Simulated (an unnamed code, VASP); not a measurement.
**MnO2: VASP beside the unnamed code**

```xyz
3
Lattice="2.8566 0.0000 0.0000 -1.4283 2.4739 0.0000 0.0000 0.0000 4.6014" Properties=species:S:1:pos:R:3 pbc="T T T"
Mn    0.0000    0.0000    2.3007
O     0.0000    1.6492    3.2499
O     1.4283    0.8246    1.3515
```

Alike in both runs: functional PBEsol-based global hybrid with a share of 0.25 of exact exchange; k mesh 6 × 6 × 3; occupations fermi-dirac, width 0.05 eV; collinear spin.

```csv
,VASP,unnamed code
version,VASP 6.6.1,unnamed code
potentials or method,"VASP PAW PBE potentials, release 64 (Mn_pv, O)",unnamed-code PAW
plane-wave cutoff (eV),640,420
valence electrons in the cell,25,27
task,single point,band structure
```

The unnamed code gave:

- gap on the k mesh at the Fermi level (eV): 4.21
- least direct gap on the mesh (eV): 4.53
- pressure (GPa): -8.0
- traceless stress, the component that is largest in VASP (GPa): 2.38
- rms of the force components (eV/Å): 0.340
- net moment per atom (μB): 1.00
- size of the moment on the site where the two differ most (μB): 2.69

Q: Estimate VASP's values.

A: gap on the k mesh at the Fermi level (eV): 4.12; least direct gap on the mesh (eV): 4.44; pressure (GPa): -7.0; traceless stress, the component that is largest in VASP (GPa): 1.82; rms of the force components (eV/Å): 0.288; net moment per atom (μB): 1.00; size of the moment on the site where the two differ most (μB): 3.05.

VASP's potentials were made for PBE, not for PBEsol-based global hybrid. Site moments also hang on the region over which each program counts them. Atom by atom the forces differ by 0.052 eV/Å (rms over components). VASP's potentials hold 25 valence electrons a cell and the unnamed code's 27, so a difference there can come from the potentials and not from the codes.

The k mesh is coarse, so the values compare programs but aren't converged. Noted on the unnamed code's run: the magnetic or orbital state may not be the lowest.

Cost of the runs:

- unnamed code: 187 s of wall time on 2 threads of an Arm Neoverse V1, started by `dft run input.yaml --threads 2 --pin off --max-ram 5632MiB --backend cpu --events-out ev --progress --plain --runs-dir out`.

Each time is that of a single run on a shared host, so it is rough. A run may also have computed things that aren't shown. The unnamed code was a development build. These times show the scale of the cost.
